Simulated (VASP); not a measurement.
# PbS (Fm-3m) in VASP: single point with PBE

Aim: the single point of PbS with PBE.

Everything below comes from runs of VASP 6.6.1. Logs are shortened: lines on timing, memory, paths and dates and some standing lists are left out, and cuts for length are marked.

**1. The cell of the first run**

It takes space group Fm-3m (No. 225, cubic). The conventional cell has a = 5.897 Å, b = 5.897 Å, c = 5.897 Å, α = 90.00°, β = 90.00°, γ = 90.00°. Pb (site symmetry m-3m) has 6 S at 2.95 Å within 3.9 Å. Within 3.9 Å of S (site symmetry m-3m) lie 6 Pb at 2.95 Å.

**2. Single point, PBE**

The input, INCAR:

```
  PREC = Accurate
  ENCUT = 500
  EDIFF = 1E-6
  ISMEAR = -1
  SIGMA = 0.1
  LREAL = F
  LASPH = T
  NELM = 120
  ALGO = Normal
  ISIF = 2
  LWAVE = F
  LCHARG = F
  GGA = PE
  NBANDS = 17
  GGA_COMPAT = F
```

The input, KPOINTS:

```
Automatic mesh
0
Gamma
  8 8 8
```

The input, POSCAR:

```
PbS
1.0
    0.0000000000      2.9484970000      2.9484970000
    2.9484970000      0.0000000000      2.9484970000
    2.9484970000      2.9484970000      0.0000000000
Pb S
1 1
Direct
    0.0000000000      0.0000000000      0.0000000000
    0.5000000000      0.5000000000      0.5000000000
```

Potentials or basis: VASP PAW PBE potentials, release 64 (Pb_d, S).

Started as:

```
$ cat potpaw_PBE.64/Pb_d/POTCAR potpaw_PBE.64/S/POTCAR > POTCAR
$ mpirun -np 1 vasp_std > vasp.out
```

OUTCAR:

```text
PREC = Accurate
   ENCUT = 500
   EDIFF = 1E-6
   ISMEAR = -1
   LREAL = F
   LASPH = T
   NELM = 120
   ISIF = 2
   GGA = PE

 ion  position               nearest neighbor table
   1  0.000  0.000  0.000-   2 2.95   2 2.95   2 2.95   2 2.95   2 2.95   2 2.95
   2  0.500  0.500  0.500-   1 2.95   1 2.95   1 2.95   1 2.95   1 2.95   1 2.95

  LATTYP: Found a face centered cubic cell.
 ALAT       =     5.8969940000

  Lattice vectors:

 A1 = (   0.0000000000,   2.9484970000,   2.9484970000)
 A2 = (   2.9484970000,   0.0000000000,   2.9484970000)
 A3 = (   2.9484970000,   2.9484970000,   0.0000000000)

Analysis of symmetry for initial positions (statically):
=====================================================================
 Subroutine PRICEL returns:
 Original cell was already a primitive cell.

 Routine SETGRP: Setting up the symmetry group for a
 face centered cubic supercell.

 Subroutine GETGRP returns: Found 48 space group operations
 (whereof 48 operations were pure point group operations)
 out of a pool of 48 trial point group operations.

The static configuration has the point symmetry O_h .

Analysis of symmetry for dynamics (positions and initial velocities):
=====================================================================
 Subroutine PRICEL returns:
 Original cell was already a primitive cell.

 Routine SETGRP: Setting up the symmetry group for a
 face centered cubic supercell.

 Subroutine GETGRP returns: Found 48 space group operations
 (whereof 48 operations were pure point group operations)
 out of a pool of 48 trial point group operations.

The dynamic configuration has the point symmetry O_h .

 Subroutine INISYM returns: Found 48 space group operations
 (whereof 48 operations are pure point group operations),
 and found     1 'primitive' translations

----------------------------------------------------------------------------------------

                                     Primitive cell

  volume of cell :      51.2663

  direct lattice vectors                    reciprocal lattice vectors
     0.000000000  2.948497000  2.948497000    -0.169577924  0.169577924  0.169577924
     2.948497000  0.000000000  2.948497000     0.169577924 -0.169577924  0.169577924
     2.948497000  2.948497000  0.000000000     0.169577924  0.169577924 -0.169577924

  length of vectors
     4.169804446  4.169804446  4.169804446     0.293717580  0.293717580  0.293717580

[... 78 lines left out ...]
   ENCUT  =  500.0 eV  36.75 Ry    6.06 a.u.   7.60  7.60  7.60*2*pi/ulx,y,z
   NELM   =    120;   NELMIN=  2; NELMDL= -5     # of ELM steps
   EDIFF  = 0.1E-05   stopping-criterion for ELM
   LREAL  =      F    real-space projection
   EDIFFG = 0.1E-04   stopping-criterion for IOM
   NSW    =      0    number of steps for IOM
   IBRION =     -1    ionic relax: 0-MD 1-quasi-New 2-CG
   NFREE  =      0    steps in history (QN), initial steepest desc. (CG)
   ISIF   =      2    stress and relaxation
   ISYM   =      2    0-nonsym 1-usesym 2-fastsym
   POTIM  = 0.5000    time-step for ionic-motion
   TEBEG  =    0.0;   TEEND  =   0.0 temperature during run
   PSTRESS=    0.0 pullay stress
   NELECT =      20.0000    total number of electrons
   NUPDOWN=      -1.0000    fix difference up-down
   EMIN   =  10.00;   EMAX   =-10.00  energy-range for DOS
   EFERMI =   0.00;   METHOD = LEGACY
   ISMEAR =    -1;   SIGMA  =   0.10  broadening in eV -4-tet -1-fermi 0-gaus
   EFERMI_NEDOS =   21; number of points for ismear=-14 and -15
   IALGO  =     38    algorithm
   IMIX   =      4    mixing-type and parameters
     AMIX     =   0.40;   BMIX     =  1.00
     AMIX_MAG =   1.60;   BMIX_MAG =  1.00
  volume/ion in A,a.u.               =      25.63       172.98
  Fermi-wavevector in a.u.,A,eV,Ry     =   1.196210  2.260509 19.468830  1.430919
  Thomas-Fermi vector in A             =   2.332156
   LORBIT       =      0    0 simple, 1 ext, 2 COOP (PROOUT), +10 PAW based schemes
   GGA     = PE    functional components
   LHFCALC =     F    Hartree Fock is set to
   AEXX    =    0.0000 exact exchange contribution
   IVDW    =     0    specifies the selected vdW correction
   LEPSILON=     F    determine dielectric tensor
   LRPA    =     F    only Hartree local field effects (RPA)
 non-spin polarized calculation
  energy-cutoff  :      500.00
  volume of cell :       51.27
 maximum number of plane-waves:      1316
   NGX = 15   NGY = 15   NGZ = 15

 number of electron      20.0000005 magnetization

 Free energy of the ion-electron system (eV)
  ---------------------------------------------------
  ext. energy  EPLUGINS =         0.00000000
  ---------------------------------------------------
  free energy    TOTEN  =        -8.74089668 eV

  energy without entropy =       -8.73926252  energy(sigma->0) =       -8.74007960

 E-fermi :   6.2262     XC(G=0):  -9.7658

 val. band max:        6.0753348870   @ k =   0.5000   0.0000   0.0000
 cond. band min:       6.3737802825   @ k =   0.5000   0.0000   0.0000
 fundamental gap:      0.2984453955
 Fermi energy:         6.2261676374

 k-point     1 :       0.0000    0.0000    0.0000
  band No.  band energies     occupation
      1     -10.7990      2.00000
      2     -10.7990      2.00000
      3     -10.7990      2.00000
      4     -10.7831      2.00000
      5     -10.7831      2.00000
      6      -7.7042      2.00000
[... 457 lines left out ...]
      4     -10.7682      2.00000
      5     -10.7456      2.00000
      6      -6.1787      2.00000
[... 9 lines left out ...]
     16      16.9665      0.00000
     17      17.2568      0.00000

 [... further k-points ...]

------------------------ aborting loop because EDIFF is reached ----------------------------------------

  FORCE on cell =-STRESS in cart. coord.  units (eV):
  Direction    XX          YY          ZZ          XY          YZ          ZX
  --------------------------------------------------------------------------------------
  -------------------------------------------------------------------------------------
  Total        1.0368938      1.0368938      1.0368938      0.0000000     -0.0000000     -0.0000000
  in kB       32.4050571     32.4050571     32.4050571      0.0000000     -0.0000000     -0.0000000
  external PRESSURE =      32.4050571 kB  Pullay stress =       0.0000000 kB

 VOLUME and BASIS-vectors are now :
 -----------------------------------------------------------------------------
  energy-cutoff  :      500.00
  volume of cell :       51.27
      direct lattice vectors                 reciprocal lattice vectors
     0.000000000  2.948497000  2.948497000    -0.169577924  0.169577924  0.169577924
     2.948497000  0.000000000  2.948497000     0.169577924 -0.169577924  0.169577924
     2.948497000  2.948497000  0.000000000     0.169577924  0.169577924 -0.169577924

 POSITION                                       TOTAL-FORCE (eV/Angst)
 -----------------------------------------------------------------------------------
      0.00000      0.00000      0.00000         0.000000      0.000000      0.000000
      2.94850      2.94850      2.94850        -0.000000     -0.000000     -0.000000
 -----------------------------------------------------------------------------------
    total drift:                               -0.000000      0.000000      0.000000

  FREE ENERGIE OF THE ION-ELECTRON SYSTEM (eV)
  ---------------------------------------------------
  free  energy   TOTEN  =        -8.7408966842 eV

  energy  without entropy=       -8.7392625206  energy(sigma->0) =       -8.74007960
```

OSZICAR:

```text
N       E                     dE             d eps       ncg     rms          rms(c)
DAV:   1     0.155338850844E+03    0.15534E+03   -0.94864E+03   986   0.121E+03
DAV:   2     0.227217558318E+01   -0.15307E+03   -0.14727E+03  1033   0.310E+02
DAV:   3    -0.893376642560E+01   -0.11206E+02   -0.11122E+02  1332   0.902E+01
DAV:   4    -0.919851208170E+01   -0.26475E+00   -0.26453E+00  1266   0.151E+01
DAV:   5    -0.920849125685E+01   -0.99792E-02   -0.99786E-02  1473   0.278E+00    0.478E+00
DAV:   6    -0.873767472700E+01    0.47082E+00   -0.13207E+00  1555   0.798E+00    0.338E+00
DAV:   7    -0.873765046865E+01    0.24258E-04   -0.13948E-01  1135   0.188E+00    0.190E+00
DAV:   8    -0.874107475932E+01   -0.34243E-02   -0.14738E-02  1138   0.133E+00    0.202E-01
DAV:   9    -0.874073180115E+01    0.34296E-03   -0.28352E-03  1575   0.477E-01    0.838E-02
DAV:  10    -0.874088606024E+01   -0.15426E-03   -0.32408E-04  1126   0.111E-01    0.469E-02
DAV:  11    -0.874089594268E+01   -0.98824E-05   -0.59069E-05  1343   0.835E-02    0.193E-02
DAV:  12    -0.874089668416E+01   -0.74147E-06   -0.40405E-06  1272   0.197E-02
   1 F= -.87408967E+01 E0= -.87400796E+01  d E =-.163416E-02
```

stdout:

```text
POSCAR found type information on POSCAR PbS
 POSCAR found :  2 types and       2 ions
 scaLAPACK will be used
 LDA part: xc-table for (Slater+PW92), standard interpolation
 POSCAR, INCAR and KPOINTS ok, starting setup
 FFT: planning ... GRIDC
 FFT: planning ... GRID_SOFT
 FFT: planning ... GRID
 WAVECAR not read
 entering main loop
```

It took 21 s on 1 thread of Intel Xeon 8481C, shared host; peak memory 0.18 GiB.

What came out:

| Quantity | Value |
| --- | --- |
| Free energy | -8.7409 eV |
| Pressure | 3.2 GPa |
| Band gap on the k mesh | 0.30 eV |

Levels at points of the mesh, in eV from the valence-band top:
```
           k point  band 6  band 7  band 8  band 9  band 10  band 11  band 12  band 13  band 14  band 15
(0.00, 0.00, 0.00)  -13.78   -6.02   -2.28   -2.28    -2.28     5.25     5.25     5.25     6.66     6.66
(0.50, 0.00, 0.00)  -12.49   -8.97   -1.88   -1.88     0.00     0.30     1.90     1.90     8.66    10.07
(0.50, 0.50, 0.00)  -12.03   -7.25   -5.37   -3.58    -3.58     3.76     5.61     5.73     5.73    11.17
```

Caveat: the cell stands under pressure; spin-orbit coupling is left out, which moves the levels of the heavy elements. A k mesh can miss the band edges.
